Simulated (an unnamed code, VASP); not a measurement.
MnO2 in VASP and in the unnamed code

Contents of INCAR:

```
SYSTEM = MnO2
PREC     = Accurate       ! precision mode
ENCUT    = 600            ! plane-wave cutoff, eV
EDIFF    = 1E-7           ! SCF threshold, eV
ISMEAR   = 0              ! smearing method
SIGMA    = 0.1            ! smearing width, eV
LREAL    = .False.        ! projectors in reciprocal space
LASPH    = .True.         ! aspherical terms in the spheres
NELM     = 200            ! most SCF steps
ALGO     = Normal         ! electronic algorithm
ISIF     = 3              ! what is computed and relaxed
LWAVE    = .False.        ! write WAVECAR
LCHARG   = .False.        ! write CHGCAR
ISPIN    = 2              ! spin polarisation
MAGMOM   = 2.83 0 0       ! initial moments
LORBIT   = 11             ! projections on sites
LMAXMIX  = 4              ! l up to which the mixer works
GGA      = PE             ! functional
IVDW     = 12             ! dispersion correction
IBRION   = 2              ! ionic algorithm
NSW      = 80             ! ionic steps
EDIFFG   = -0.05          ! ionic threshold
GGA_COMPAT= .False.      
NELMIN   = 4
```

Contents of KPOINTS:

```
Automatic mesh
0
Gamma
  8 8 4
  0 0 0
```

Contents of POSCAR:

```
MnO2
1.0
    2.5245981269     -1.4575950720     -0.0003974849
    2.5245981269      1.4575950720     -0.0003974849
   -1.6653303063      0.0000000000      4.6432031855
Mn O
1 2
Direct
    0.0000000000      0.0000000000      0.0000000000
    0.7359720354      0.7359720354      0.2101184387
    0.2640279646      0.2640279646      0.7898815613
```

Input for the unnamed code:

```yaml
crystal:
  lattice:
    - [2.5245981269, -1.457595072, -0.0003974849]
    - [2.5245981269, 1.457595072, -0.0003974849]
    - [-1.6653303063, 0.0, 4.6432031855]
  atoms:
    - { symbol: Mn, position: [0.0, 0.0, 0.0], spin: 2.83 }
    - { symbol: O, position: [0.7359720354, 0.7359720354, 0.2101184387] }
    - { symbol: O, position: [0.2640279646, 0.2640279646, 0.7898815613] }
basis:
  ecutwfc: 420
kpoints:
  mp_grid: { grid: [8, 8, 4] }
hamiltonian:
  xc: pbe
  dispersion: d3bj
scf:
  occupations: { method: gaussian, width: 0.1 }
output:
  forces: true
  stress: true
  eigenvalues: true
  populations: true
magnetization:
  spin_polarized: true
relax:
  adjacent_minimum: "off"
  f_tol: 0.05
  max_steps: 60
  cell: { stress_tol: 0.5 }
```

Alike in both runs: task relaxation of cell and atoms; functional PBE; dispersion D3(BJ); k mesh 8 × 8 × 4; occupations gaussian, width 0.1 eV; collinear spin.

|  | VASP | unnamed code |
| --- | --- | --- |
| version | VASP 6.6.1 | unnamed code |
| potentials or method | VASP PAW PBE potentials, release 64 (Mn_sv, O), cutoff 600 eV | scalar-relativistic, plane waves, PAW |
| valence electrons in the cell | 27 | 27 |

The unnamed code gave:

```
gap on the k mesh at the Fermi level, each at its own relaxed structure (eV) : 0.92
net moment per atom (μB)                                                     : 1.00
size of the moment on the site where the two differ most (μB)                : 2.51
relaxed volume (Å³/atom)                                                     : 11.01
relaxed cell length with the largest relative difference (Å)                 : 4.917
```

Which values does VASP return?

gap on the k mesh at the Fermi level, each at its own relaxed structure (eV): 0.88; net moment per atom (μB): 1.00; size of the moment on the site where the two differ most (μB): 2.73; relaxed volume (Å³/atom): 10.68; relaxed cell length with the largest relative difference (Å): 4.806.

Site moments also hang on the region over which each program counts them.
